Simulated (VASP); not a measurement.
Crystal: Ag.

```xyz
1
Lattice="2.7515 0.0000 0.0000 0.0000 2.7515 0.0000 0.0000 0.0000 2.7515" Properties=species:S:1:pos:R:3 pbc="T T T"
Ag    0.0000    0.0000    0.0000
```

This isn't the form of Ag at room conditions, which is fcc.

Base run:

- Program: VASP 6.6.1
- Functional: LDA
- Potentials or basis: VASP PAW LDA potentials, release 64 (Ag)
- Cutoff: 500 eV
- k mesh: 12 × 12 × 12
- Occupations: fermi-dirac, width 0.05 eV
- Spin: no spin polarisation

Its results: band gap on the k mesh zero (an odd number of electrons rules out a gap without spin polarisation); pressure -8.6 GPa.

Question: The run is repeated on the same cell with these changes: functional from LDA to r2SCAN; potentials or basis from VASP PAW LDA potentials, release 64 (Ag) to VASP PAW PBE potentials, release 64 (Ag); cutoff from 500 eV to 550 eV. What comes out?

Answer: Band gap on the k mesh zero (an odd number of electrons rules out a gap without spin polarisation); pressure -2.7 GPa.

Caveats: the cell stands under tension (at least some runs); the PAW data sets were made with another functional, which shifts forces and pressure a little (at least some runs).

Wall time of the runs: LDA single point, 8.1 s on one MPI rank of Intel Xeon Platinum 8175M (Skylake/Cascade Lake); r2SCAN single point, 59 s on one MPI rank of Intel Xeon 8481C. Launch command: `mpirun -np 1 vasp_std > vasp.out`. The times give a sense of scale, and aren't a controlled comparison. The hosts were shared with other jobs.
